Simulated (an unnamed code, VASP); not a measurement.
# BeSe2 in VASP and in the unnamed code

```xyz
6
Lattice="4.8193 -1.7592 0.9107 4.8193 1.7592 0.9107 -2.8386 0.0000 5.8363" Properties=species:S:1:pos:R:3 pbc="T T T"
Be    4.1097   -0.9741    2.3698
Be    2.6904    0.9741    5.2879
Se    6.0658   -0.8257    1.0024
Se    2.1535   -0.8257    3.7372
Se    0.7342    0.8257    6.6553
Se    4.6465    0.8257    3.9205
```

Alike in both runs: functional LDA; k mesh 6 × 6 × 4; occupations gaussian, width 0.1 eV; no spin polarisation.

The unnamed code relaxed the structure, and its values are those at the end. VASP's run is a single point on that final structure, the one shown.

|  | VASP | unnamed code |
| --- | --- | --- |
| version | VASP 6.6.1 | unnamed code |
| potentials or method | VASP PAW LDA potentials, release 64 (Be, Se), cutoff 520 eV | scalar-relativistic, plane waves, PAW |
| valence electrons in the cell | 28 | 68 |

```csv
,VASP,unnamed code,unnamed code less VASP
gap on the k mesh at the Fermi level (eV),none,none,-
pressure (GPa),0.0,-0.3,-0.24
rms of the force components (eV/Å),0.022,0.018,-0.0040
```

LDA's correlation is that of Perdew and Zunger in VASP and of Perdew and Wang (1992) in the unnamed code. A gap of «none» marks a metal or a gap that the smearing closes. VASP's potentials hold 28 valence electrons a cell and the unnamed code's 68, so a difference there can come from the potentials and not from the codes.

How long it took:

- unnamed code: 74 s of wall time on 1 thread of an AMD EPYC 9R45 (Zen 5), started by `dft run input.yaml --threads 1 --pin off --max-ram 2560MiB --backend cpu --events-out ev --progress --plain --runs-dir out`.

Each time is that of a single run on a shared host, so it is rough. The unnamed code's time covers its whole relaxation, of 20 steps. The unnamed code was a development build. These times show the scale of the cost.
